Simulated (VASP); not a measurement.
# P in VASP: single point with PBEsol+D3(BJ)

Aim: the single point of P with PBEsol+D3(BJ).

All numbers are computed with VASP 6.6.1; they aren't measurements. Logs are shortened: lines on timing, memory, paths and dates and some standing lists are left out, and cuts for length are marked.

## Step 1: The cell of the first run

The cell holds a sheet with vacuum, 4 atoms: a = 3.285 Å, b = 4.295 Å, c = 28.000 Å, α = 90.00°, β = 90.00°, γ = 90.00°.

## Step 2: Single point, PBEsol+D3(BJ)

Input file INCAR:

```
SYSTEM = P
ALGO = Normal
DIPOL = 0.5 0.5 0.287
EDIFF = 1E-6
ENCUT = 400
GGA = PS
GGA_COMPAT = .False.
IDIPOL = 3
ISIF = 2
ISMEAR = 0
IVDW = 12
LASPH = .True.
LCHARG = .True.
LDIPOL = .True.
LELF = .True.
LREAL = .False.
LVACPOTAV = .True.
LVHAR = .True.
LWAVE = .False.
NBANDS = 18
NELM = 120
NELMDL = -8
PREC = Accurate
SIGMA = 0.03
```

Input file KPOINTS:

```
k-points
0
Gamma
  10 8 1
  0 0 0
```

Input file POSCAR:

```
P
1.0
    3.2845020293      0.0000000000      0.0000000000
    0.0000000000      4.2950359483      0.0000000000
    0.0000000000      0.0000000000     27.9999999997
P
4
Direct
    0.0000000000      0.0774985191      0.2494795666
    0.5000000000      0.4225014809      0.2494795666
    0.5000000000      0.5774985191      0.3255204334
    0.0000000000      0.9225014809      0.3255204334
```

Potentials or basis: VASP PAW PBE potentials, release 64 (P).

Command:

```console
$ cat potpaw_PBE.64/P/POTCAR > POTCAR
$ mpirun -np 1 vasp_std > vasp.out
```

OUTCAR:

```text
SYSTEM = P
   EDIFF = 1E-6
   ENCUT = 400
   GGA = PS
   ISIF = 2
   ISMEAR = 0
   IVDW = 12
   LASPH = .True.
   LREAL = .False.
   NELM = 120
   NELMDL = -8
   PREC = Accurate
 IVDW          = 12

 ion  position               nearest neighbor table
   1  0.000  0.077  0.249-   2 2.21   2 2.21   4 2.23
   2  0.500  0.423  0.249-   1 2.21   1 2.21   3 2.23
   3  0.500  0.577  0.326-   4 2.21   4 2.21   2 2.23
   4  0.000  0.923  0.326-   3 2.21   3 2.21   1 2.23

  LATTYP: Found a simple orthorhombic cell.
 ALAT       =     3.2845020293
 B/A-ratio  =     1.3076673146
 C/A-ratio  =     8.5248843660

  Lattice vectors:

 A1 = (   3.2845020293,   0.0000000000,   0.0000000000)
 A2 = (   0.0000000000,   4.2950359483,   0.0000000000)
 A3 = (   0.0000000000,   0.0000000000,  27.9999999997)

Analysis of symmetry for initial positions (statically):
=====================================================================
 Subroutine PRICEL returns:
 Original cell was already a primitive cell.

 Routine SETGRP: Setting up the symmetry group for a
 simple orthorhombic supercell.

 Subroutine GETGRP returns: Found  8 space group operations
 (whereof  2 operations were pure point group operations)
 out of a pool of  8 trial point group operations.

The static configuration has the point symmetry C_1h.
 The point group associated with its full space group is D_2h.

Analysis of symmetry for dynamics (positions and initial velocities):
=====================================================================
 Subroutine PRICEL returns:
 Original cell was already a primitive cell.

 Routine SETGRP: Setting up the symmetry group for a
 simple orthorhombic supercell.

 Subroutine GETGRP returns: Found  8 space group operations
 (whereof  2 operations were pure point group operations)
 out of a pool of  8 trial point group operations.

The dynamic configuration has the point symmetry C_1h.
 The point group associated with its full space group is D_2h.

 Subroutine INISYM returns: Found  8 space group operations
 (whereof  2 operations are pure point group operations),
 and found     1 'primitive' translations

----------------------------------------------------------------------------------------

                                     Primitive cell

  volume of cell :     394.9975

  direct lattice vectors                    reciprocal lattice vectors
     3.284502029  0.000000000  0.000000000     0.304460156  0.000000000  0.000000000
     0.000000000  4.295035948  0.000000000     0.000000000  0.232826922  0.000000000
     0.000000000  0.000000000 28.000000000     0.000000000  0.000000000  0.035714286

  length of vectors
     3.284502029  4.295035948 28.000000000     0.304460156  0.232826922  0.035714286

  position of ions in fractional coordinates (direct lattice)
[... 97 lines left out ...]
   EFERMI =   0.00;   METHOD = LEGACY
   ISMEAR =     0;   SIGMA  =   0.03  broadening in eV -4-tet -1-fermi 0-gaus
   EFERMI_NEDOS =   21; number of points for ismear=-14 and -15
   IALGO  =     38    algorithm
   IMIX   =      4    mixing-type and parameters
     AMIX     =   0.40;   BMIX     =  1.00
     AMIX_MAG =   1.60;   BMIX_MAG =  1.00
  volume/ion in A,a.u.               =      98.75       666.39
  Fermi-wavevector in a.u.,A,eV,Ry     =   0.605648  1.144508  4.990741  0.366809
  Thomas-Fermi vector in A             =   1.659449
   LORBIT       =      0    0 simple, 1 ext, 2 COOP (PROOUT), +10 PAW based schemes
   GGA     = PS    functional components
   LHFCALC =     F    Hartree Fock is set to
   AEXX    =    0.0000 exact exchange contribution
   IVDW    =    12    specifies the selected vdW correction
   LEPSILON=     F    determine dielectric tensor
   LRPA    =     F    only Hartree local field effects (RPA)
 non-spin polarized calculation
 Gauss-broadening in eV      SIGMA  =   0.03
  energy-cutoff  :      400.00
  volume of cell :      395.00
 maximum number of plane-waves:      7238
 NGX is ok and might be reduce to    24

 dipolmoment           0.000000      0.000000     -0.000063 electrons x Angstroem

 number of electron      19.9999995 magnetization

 dipolmoment           0.000000      0.000000      0.000003 electrons x Angstroem

 Free energy of the ion-electron system (eV)
  ---------------------------------------------------
  ext. energy  EPLUGINS =         0.00000000
  ---------------------------------------------------
  free energy    TOTEN  =       -22.83110089 eV

  energy without entropy =      -22.83110089  energy(sigma->0) =      -22.83110089

 E-fermi :  -2.5528     XC(G=0):  -2.2788

 val. band max:       -2.7040040332   @ k =   0.0000   0.0000   0.0000
 cond. band min:      -2.1664969668   @ k =   0.0000   0.0000   0.0000
 fundamental gap:      0.5375070664
 Fermi energy:        -2.5527810428

 k-point     1 :       0.0000    0.0000    0.0000
  band No.  band energies     occupation
      1     -18.1344      2.00000
      2     -15.3711      2.00000
      3     -11.6222      2.00000
      4      -8.6923      2.00000
      5      -7.6857      2.00000
      6      -7.0858      2.00000
[... 481 lines left out ...]
      5      -8.1747      2.00000
      6      -8.1747      2.00000
[... 10 lines left out ...]
     17       3.3898      0.00000
     18       3.3898      0.00000

 [... further k-points ...]

------------------------ aborting loop because EDIFF is reached ----------------------------------------

 Edisp (eV)   -0.71782

 E8    (eV) :    -0.4456

  FORCE on cell =-STRESS in cart. coord.  units (eV):
  Direction    XX          YY          ZZ          XY          YZ          ZX
  --------------------------------------------------------------------------------------
  -------------------------------------------------------------------------------------
  Total      -0.02038    -0.03369    -0.08178    -0.00000     0.00000     0.00000
  in kB      -0.08266    -0.13664    -0.33172    -0.00000     0.00000     0.00000
  external pressure =       -0.18 kB  Pullay stress =        0.00 kB

 VOLUME and BASIS-vectors are now :
 -----------------------------------------------------------------------------
  energy-cutoff  :      400.00
  volume of cell :      395.00
      direct lattice vectors                 reciprocal lattice vectors
     3.284502029  0.000000000  0.000000000     0.304460156  0.000000000  0.000000000
     0.000000000  4.295035948  0.000000000     0.000000000  0.232826922  0.000000000
     0.000000000  0.000000000 28.000000000     0.000000000  0.000000000  0.035714286

 POSITION                                       TOTAL-FORCE (eV/Angst)
 -----------------------------------------------------------------------------------
      0.00000      0.33286      6.98543        -0.000000      0.013834      0.016944
      1.64225      1.81466      6.98543         0.000000     -0.013834      0.016944
      1.64225      2.48038      9.11457         0.000000      0.013834     -0.016944
      0.00000      3.96218      9.11457        -0.000000     -0.013834     -0.016944
 -----------------------------------------------------------------------------------
    total drift:                               -0.000000      0.000000      0.000038

  FREE ENERGIE OF THE ION-ELECTRON SYSTEM (eV)
  ---------------------------------------------------
  free  energy   TOTEN  =       -23.5489184619 eV

  energy  without entropy=      -23.5489184619  energy(sigma->0) =      -23.54891846

 vacuum level on the upper side and lower side of the slab         2.099         2.099
```

It took 3.6 min on 1 thread of Intel Xeon 8481C, shared host; peak memory 0.4 GiB.

Results:

```yaml
Free_energy: -23.5489 eV
Largest_force: 0.022 eV/Å
Band_gap_on_the_k_mesh: 0.54 eV
Dispersion_energy_per_atom: -0.179 eV
```

Forces on the atoms (eV/Å):
```
P    0.000  0.014  0.017
P    0.000 -0.014  0.017
P    0.000  0.014 -0.017
P    0.000 -0.014 -0.017
```

Caveat: the PAW data sets were made with another functional, which shifts forces and pressure a little.
